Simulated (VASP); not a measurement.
# CoSi (P2_13) in VASP: notebook, part 2 of 2

VASP 6.6.1. Earlier steps stand in the parts before.

**4. Relaxation of cell and atoms, PBE**

This run uses another cell than the first one, of 10.87 Å³/atom.

The input, INCAR:

```
PREC = Accurate
ENCUT = 600
EDIFF = 1E-6
ISMEAR = 0
SIGMA = 0.05
LREAL = False
LASPH = True
NELM = 100
ALGO = Normal
ISIF = 3
LWAVE = False
LCHARG = False
GGA = PE
IBRION = 2
NSW = 50
EDIFFG = -0.01
```

The input, KPOINTS:

```
Automatic mesh
0
Gamma
  8 8 8
```

The input, POSCAR:

```
CoSi
1.0
    4.4307937177      0.0000000000      0.0000000000
    0.0000000000      4.4307937177      0.0000000000
    0.0000000000      0.0000000000      4.4307937177
Co Si
4 4
Direct
    0.1450289809      0.1450289809      0.1450289809
    0.3549710191      0.8549710191      0.6450289809
    0.6450289809      0.3549710191      0.8549710191
    0.8549710191      0.6450289809      0.3549710191
    0.8431659221      0.8431659221      0.8431659221
    0.6568340779      0.1568340779      0.3431659221
    0.3431659221      0.6568340779      0.1568340779
    0.1568340779      0.3431659221      0.6568340779
```

Potentials or basis: VASP PAW PBE potentials, release 64 (Co, Si).

The run is started by

```
$ cat potpaw_PBE.64/Co/POTCAR potpaw_PBE.64/Si/POTCAR > POTCAR
$ mpirun -np 1 vasp_std > vasp.out
```

OUTCAR:

```text
PREC = Accurate
   ENCUT = 600
   EDIFF = 1E-6
   ISMEAR = 0
   LREAL = False
   LASPH = True
   NELM = 100
   ISIF = 3
   GGA = PE
   IBRION = 2
   NSW = 50
   EDIFFG = -0.01

 ion  position               nearest neighbor table
   1  0.145  0.145  0.145-   5 2.32   6 2.34   7 2.34   8 2.34   7 2.43   8 2.43   6 2.43   3 2.72
                             4 2.72   2 2.72   2 2.72   4 2.72   3 2.72
   2  0.355  0.855  0.645-   6 2.32   5 2.34   7 2.34   8 2.34   7 2.43   8 2.43   5 2.43   1 2.72
                             1 2.72   3 2.72   3 2.72   4 2.72   4 2.72
   3  0.645  0.355  0.855-   7 2.32   6 2.34   5 2.34   8 2.34   8 2.43   6 2.43   5 2.43   1 2.72
                             4 2.72   2 2.72   2 2.72   4 2.72   1 2.72
   4  0.855  0.645  0.355-   8 2.32   6 2.34   7 2.34   5 2.34   6 2.43   5 2.43   7 2.43   1 2.72
                             3 2.72   2 2.72   1 2.72   2 2.72   3 2.72
   5  0.843  0.843  0.843-   1 2.32   2 2.34   3 2.34   4 2.34   3 2.43   4 2.43   2 2.43   6 2.74
                             7 2.74   8 2.74   6 2.74   8 2.74   7 2.74
[... 300 lines left out ...]

 val. band max:       12.1150817966   @ k =   0.5000   0.5000   0.3750
 cond. band min:      12.2537518692   @ k =   0.3750   0.3750   0.3750
 fundamental gap:      0.1386700726
 Fermi energy:        12.1154136995

 k-point     1 :       0.0000    0.0000    0.0000
  band No.  band energies     occupation
      1      -1.5581      2.00000
      2       3.9390      2.00000
      3       3.9390      2.00000
      4       3.9390      2.00000
      5       6.6396      2.00000
      6       6.6396      2.00000
[... 805 lines left out ...]
     30      14.1095      0.00000
     31      14.9623      0.00000

 [... further k-points ...]

------------------------ aborting loop because EDIFF is reached ----------------------------------------

  FORCE on cell =-STRESS in cart. coord.  units (eV):
  Direction    XX          YY          ZZ          XY          YZ          ZX
  --------------------------------------------------------------------------------------
  -------------------------------------------------------------------------------------
  Total        0.0288657      0.0288657      0.0288657      0.0000000      0.0000000      0.0000000
  in kB        0.5321211      0.5321211      0.5321211      0.0000000      0.0000000      0.0000000
  external PRESSURE =       0.5321211 kB  Pullay stress =       0.0000000 kB
[... 23 lines left out ...]
  FREE ENERGIE OF THE ION-ELECTRON SYSTEM (eV)
  ---------------------------------------------------
  free  energy   TOTEN  =       -54.7482212528 eV

  energy  without entropy=      -54.7460827479  energy(sigma->0) =      -54.74715200

 reached required accuracy - stopping structural energy minimisation
```

Wall time 7.7 min (1 thread of Intel Xeon 8259CL, shared host); peak memory 0.29 GiB.

What came out:

- Free energy: -54.7482 eV
- Relaxed volume: 10.86 Å³/atom
- Relaxed cell: a = 4.430 Å, b = 4.430 Å, c = 4.430 Å, α = 90.00°, β = 90.00°, γ = 90.00°
- Space group after relaxing (to 0.1 Å): P2_13 (No. 198)
- Energy gained by relaxing: 0.0 meV/atom
- Ionic steps: 3
- Pressure after relaxing: 0.1 GPa
- Largest force after relaxing: 0.003 eV/Å
- Band gap on the k mesh: zero (bands 26 and 27 overlap by 0.21 eV)

Forces on the atoms (eV/Å):
```
Co   0.002  0.002  0.002
Co  -0.002 -0.002  0.002
Co   0.002 -0.002 -0.002
Co  -0.002  0.002 -0.002
Si   0.002  0.002  0.002
Si  -0.002 -0.002  0.002
Si   0.002 -0.002 -0.002
Si  -0.002  0.002 -0.002
```

Final structure:
```
Co Si
1.0
     4.42956    0.00000    0.00000
     0.00000    4.42956    0.00000
     0.00000    0.00000    4.42956
Co Si
4 4
Direct
  0.14503 0.14503 0.14503
  0.35497 0.85497 0.64503
  0.64503 0.35497 0.85497
  0.85497 0.64503 0.35497
  0.84318 0.84318 0.84318
  0.65682 0.15682 0.34318
  0.34318 0.65682 0.15682
  0.15682 0.34318 0.65682
```

Levels at points of the mesh, in eV from the Fermi level:
| k point | band 22 | band 23 | band 24 | band 25 | band 26 | band 27 | band 28 | band 29 | band 30 | band 31 |
| --- | --- | --- | --- | --- | --- | --- | --- | --- | --- | --- |
| (0.00, 0.00, 0.00) | -0.90 | -0.77 | -0.77 | 0.00 | 0.00 | 0.00 | 2.50 | 2.50 | 2.50 | 2.92 |
| (0.50, 0.00, 0.00) | -1.03 | -0.64 | -0.64 | -0.48 | -0.48 | 1.01 | 1.01 | 1.49 | 1.49 | 4.29 |
| (0.50, 0.50, 0.00) | -1.48 | -0.99 | -0.99 | -0.03 | -0.03 | 0.59 | 0.59 | 2.01 | 2.01 | 2.52 |
| (0.50, 0.50, 0.50) | -1.21 | -1.21 | -1.21 | -0.22 | -0.22 | -0.22 | -0.22 | 5.42 | 5.42 | 5.42 |

Caveat: the run has no spin polarisation.

**5. Summary**

```csv
task,cell,cutoff (eV),gap on the mesh (eV),pressure (GPa)
single point,"a = 4.460 Å, 8 atoms, atomic positions A",520,none,-4.2
single point,"a = 4.489 Å, 8 atoms, atomic positions B",520,none,-7.9
relaxation of cell and atoms,"relaxed from a = 4.431 Å, 8 atoms, atomic positions C",600,none,0.1
```

Alike in all rows: level PBE; potentials or basis VASP PAW PBE potentials, release 64 (Co, Si); no spin polarisation; k mesh 8 × 8 × 8; smearing gaussian 0.05 eV.

Caveats: the run has no spin polarisation; the cell stands under tension (at least some runs).

Absolute energies hang on the potentials; compare differences alone.

The gap in the log of VASP goes by the Fermi energy; the results here count the filled bands.